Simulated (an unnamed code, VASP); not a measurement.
## Two plane-wave programs on C

INCAR

```
SYSTEM = C
ALGO = Normal
EDIFF = 1E-6
EDIFFG = -0.001
ENCUT = 600
GGA = PS
IBRION = 2
ISIF = 3
ISMEAR = 0
LASPH = .True.
LCHARG = .False.
LREAL = .False.
LWAVE = .False.
NELM = 100
NSW = 80
PREC = Accurate
SIGMA = 0.01
```

KPOINTS

```
k-points
0
Gamma
  14 14 8
  0 0 0
```

File POSCAR:

```
C
1.0
    2.1294220559     -1.2294315721     -0.0088643694
    2.1294220559      1.2294315721     -0.0088643694
   -1.3950281292      0.0000000000      3.6324023122
C
2
Direct
    0.8333473173      0.8333473173      0.0000404597
    0.1666526827      0.1666526827      0.9999595403
```

Input for the unnamed code:

```yaml
crystal:
  lattice:
    - [2.1294220559, -1.2294315721, -0.0088643694]
    - [2.1294220559, 1.2294315721, -0.0088643694]
    - [-1.3950281292, 0.0, 3.6324023122]
  atoms:
    - { symbol: C, position: [0.8333473173, 0.8333473173, 4.04597e-05] }
    - { symbol: C, position: [0.1666526827, 0.1666526827, 0.9999595403] }
basis:
  ecutwfc: 420
kpoints:
  mp_grid: { grid: [14, 14, 8] }
hamiltonian:
  xc: pbesol
scf:
  occupations: { method: fixed }
output:
  forces: true
  stress: true
  eigenvalues: true
relax:
  adjacent_minimum: "off"
  f_tol: 0.001
  max_steps: 60
  cell: { stress_tol: 0.01 }
```

Alike in both runs: task relaxation of cell and atoms; functional PBEsol; k mesh 14 × 14 × 8; no spin polarisation.

|  | VASP | unnamed code |
| --- | --- | --- |
| version | VASP 6.6.1 | unnamed code |
| potentials or method | VASP PAW PBE potentials, release 64 (C) | scalar-relativistic, plane waves, PAW |
| plane-wave cutoff (eV) | 600 | 420 |
| occupations | gaussian, width 0.01 eV | fixed |
| valence electrons in the cell | 8 | 8 |

|  | VASP | unnamed code | unnamed code less VASP |
| --- | --- | --- | --- |
| gap on the k mesh at the Fermi level, each at its own relaxed structure (eV) | 0.83 | 0.90 | +0.073 |
| relaxed volume (Å³/atom) | 9.27 | 9.54 | +0.270 |
| relaxed length of the cell vector where the two differ most in proportion (Å) | 3.810 | 3.908 | +0.0980 |

VASP's potentials were made for PBE, not for PBEsol.

Run times:

|  | unnamed code | VASP |
| --- | --- | --- |
| wall time | 16 s | not given |
| run on | 1 thread | 1 core |
| processor | AMD EPYC 9R45 (Zen 5) | Intel Xeon Platinum 8259CL (Skylake/Cascade Lake) |
| launch command | `dft run input.yaml --threads 1 --pin off --max-ram 3072MiB --backend cpu --events-out ev --progress --plain --runs-dir out` | `mpirun -np 1 vasp_std > vasp.out` |

Each time is that of a single run on a host shared with other jobs, which can slow it. The unnamed code's time covers its whole relaxation, of 8 steps. The unnamed code was a development build.
